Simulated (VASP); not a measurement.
# Rb3Sr (Fm-3m) in VASP: further runs, part 2 of 2

VASP 6.6.1. The steps go on from the part before.

## Step 4: Single point, revPBE

This run uses another cell than the first one, of 85.34 Å³/atom.

The input, INCAR:

```
SYSTEM = Rb3Sr
PREC = Accurate
ENCUT = 500
EDIFF = 1E-6
ISMEAR = 1
SIGMA = 0.1
LREAL = .False.
LASPH = .True.
NELM = 120
ALGO = Normal
ISIF = 2
LWAVE = .False.
LCHARG = .True.
GGA = RE
LELF = .True.
LVHAR = .True.
NBANDS = 26
GGA_COMPAT = .False.
```

The input, KPOINTS:

```
regular mesh
0
Gamma
  3 3 3
  0 0 0
```

The input, POSCAR:

```
Rb3Sr
1.0
    0.0000000000      5.5469814214      5.5469814214
    5.5469814214      0.0000000000      5.5469814214
    5.5469814214      5.5469814214      0.0000000000
Sr Rb
1 3
Direct
    0.0000000000      0.0000000000      0.0000000000
    0.5000000000      0.5000000000      0.5000000000
    0.2500000000      0.2500000000      0.2500000000
    0.7500000000      0.7500000000      0.7500000000
```

Potentials or basis: VASP PAW PBE potentials, release 64 (Sr_sv, Rb_sv).

Command:

```
> cat potpaw_PBE.64/Sr_sv/POTCAR potpaw_PBE.64/Rb_sv/POTCAR > POTCAR
> mpirun -np 1 vasp_std > vasp.out
```

OUTCAR:

```text
SYSTEM = Rb3Sr
   PREC = Accurate
   ENCUT = 500
   EDIFF = 1E-6
   ISMEAR = 1
   LREAL = .False.
   LASPH = .True.
   NELM = 120
   ISIF = 2
   GGA = RE

 ion  position               nearest neighbor table
   1  0.000  0.000  0.000-   3 4.80   4 4.80   4 4.80   4 4.80   4 4.80   3 4.80   3 4.80   3 4.80

   2  0.500  0.500  0.500-   3 4.80   4 4.80   3 4.80   3 4.80   3 4.80   4 4.80   4 4.80   4 4.80

   3  0.250  0.250  0.250-   1 4.80   2 4.80   1 4.80   1 4.80   1 4.80   2 4.80   2 4.80   2 4.80
                             4 5.55   4 5.55   4 5.55   4 5.55   4 5.55   4 5.55
   4  0.750  0.750  0.750-   1 4.80   2 4.80   2 4.80   2 4.80   2 4.80   1 4.80   1 4.80   1 4.80
                             3 5.55   3 5.55   3 5.55   3 5.55   3 5.55   3 5.55

  LATTYP: Found a face centered cubic cell.
 ALAT       =    11.0939628428

  Lattice vectors:

 A1 = (   0.0000000000,   5.5469814214,   5.5469814214)
 A2 = (   5.5469814214,   0.0000000000,   5.5469814214)
 A3 = (   5.5469814214,   5.5469814214,   0.0000000000)

Analysis of symmetry for initial positions (statically):
=====================================================================
 Subroutine PRICEL returns:
 Original cell was already a primitive cell.

 Routine SETGRP: Setting up the symmetry group for a
 face centered cubic supercell.

 Subroutine GETGRP returns: Found 48 space group operations
 (whereof 48 operations were pure point group operations)
 out of a pool of 48 trial point group operations.

The static configuration has the point symmetry O_h .

Analysis of symmetry for dynamics (positions and initial velocities):
=====================================================================
 Subroutine PRICEL returns:
 Original cell was already a primitive cell.

 Routine SETGRP: Setting up the symmetry group for a
 face centered cubic supercell.

 Subroutine GETGRP returns: Found 48 space group operations
 (whereof 48 operations were pure point group operations)
 out of a pool of 48 trial point group operations.
[... 103 lines left out ...]
     AMIX     =   0.40;   BMIX     =  1.00
     AMIX_MAG =   1.60;   BMIX_MAG =  1.00
  volume/ion in A,a.u.               =      85.34       575.89
  Fermi-wavevector in a.u.,A,eV,Ry     =   0.780564  1.475053  8.289767  0.609281
  Thomas-Fermi vector in A             =   1.883902
   LORBIT       =      0    0 simple, 1 ext, 2 COOP (PROOUT), +10 PAW based schemes
   GGA     = RE    functional components
   LHFCALC =     F    Hartree Fock is set to
   AEXX    =    0.0000 exact exchange contribution
   IVDW    =     0    specifies the selected vdW correction
   LEPSILON=     F    determine dielectric tensor
   LRPA    =     F    only Hartree local field effects (RPA)
 non-spin polarized calculation
 Methfessel and Paxton  Order N= 1 SIGMA  =   0.10
  energy-cutoff  :      500.00
  volume of cell :      341.35
 maximum number of plane-waves:      8682
 NGX is ok and might be reduce to    60

 number of electron      37.0000001 magnetization

 Free energy of the ion-electron system (eV)
  ---------------------------------------------------
  ext. energy  EPLUGINS =         0.00000000
  ---------------------------------------------------
  free energy    TOTEN  =        -3.56860963 eV

  energy without entropy =       -3.56606233  energy(sigma->0) =       -3.56776053

 E-fermi :   0.4352     XC(G=0):  -5.6479

 val. band max:        0.0114686744   @ k =   0.3333   0.3333   0.0000
 cond. band min:       0.4520123763   @ k =   0.3333   0.3333   0.0000
 fundamental gap:      0.4405437019
 Fermi energy:         0.4352290575

 k-point     1 :       0.0000    0.0000    0.0000
  band No.  band energies     occupation
      1     -37.6515      2.00000
      2     -28.5790      2.00000
      3     -28.4223      2.00000
      4     -28.4215      2.00000
      5     -19.5818      2.00000
      6     -19.5818      2.00000
[... 105 lines left out ...]
     25       1.6914     -0.00000
     26       2.4974      0.00000

------------------------ aborting loop because EDIFF is reached ----------------------------------------

  FORCE on cell =-STRESS in cart. coord.  units (eV):
  Direction    XX          YY          ZZ          XY          YZ          ZX
  --------------------------------------------------------------------------------------
  -------------------------------------------------------------------------------------
  Total        0.0276053      0.0276053      0.0276053      0.0000000     -0.0000000      0.0000000
  in kB        0.1295695      0.1295695      0.1295695      0.0000000     -0.0000000      0.0000000
  external PRESSURE =       0.1295695 kB  Pullay stress =       0.0000000 kB

 VOLUME and BASIS-vectors are now :
 -----------------------------------------------------------------------------
  energy-cutoff  :      500.00
  volume of cell :      341.35
      direct lattice vectors                 reciprocal lattice vectors
     0.000000000  5.546981421  5.546981421    -0.090139116  0.090139116  0.090139116
     5.546981421  0.000000000  5.546981421     0.090139116 -0.090139116  0.090139116
     5.546981421  5.546981421  0.000000000     0.090139116  0.090139116 -0.090139116

 POSITION                                       TOTAL-FORCE (eV/Angst)
 -----------------------------------------------------------------------------------
      0.00000      0.00000      0.00000         0.000000      0.000000      0.000000
      5.54698      5.54698      5.54698         0.000000      0.000000      0.000000
      2.77349      2.77349      2.77349        -0.000000     -0.000000     -0.000000
      8.32047      8.32047      8.32047         0.000000      0.000000      0.000000
 -----------------------------------------------------------------------------------
    total drift:                                0.000000      0.000000     -0.000000

  FREE ENERGIE OF THE ION-ELECTRON SYSTEM (eV)
  ---------------------------------------------------
  free  energy   TOTEN  =        -3.5686096350 eV

  energy  without entropy=       -3.5660623334  energy(sigma->0) =       -3.56776053
```

stdout:

```text
POSCAR found type information on POSCAR SrRb
 POSCAR found :  2 types and       4 ions
 scaLAPACK will be used
 -----------------------------------------------------------------------------
|                                                                             |
|                                                                             |
|     You enforced a specific xc type in the INCAR file but a different       |
|     I HOPE YOU KNOW WHAT YOU ARE DOING!                                     |
|                                                                             |
 -----------------------------------------------------------------------------

 LDA part: xc-table for (Slater+PW92), standard interpolation
 POSCAR, INCAR and KPOINTS ok, starting setup
 FFT: planning ... GRIDC
 FFT: planning ... GRID_SOFT
 FFT: planning ... GRID
 WAVECAR not read
 entering main loop
```

It took 69 s on 1 thread of Intel Xeon (Emerald Rapids), shared host; peak memory 0.46 GiB.

Results:

```
Free energy            : -3.5686 eV
Pressure               : 0.0 GPa
Band gap on the k mesh : zero (an odd number of electrons rules out a gap without spin polarisation)
```

Levels at points of the mesh, in eV from the Fermi level:
```
           k point  band 15  band 16  band 17  band 18  band 19  band 20  band 21  band 22
(0.00, 0.00, 0.00)   -12.94   -12.94    -2.53     0.60     0.60     0.67     0.67     0.67
```

Caveat: the PAW data sets were made with another functional, which shifts forces and pressure a little.

The gap in the log of VASP goes by the Fermi energy; the results here count the filled bands.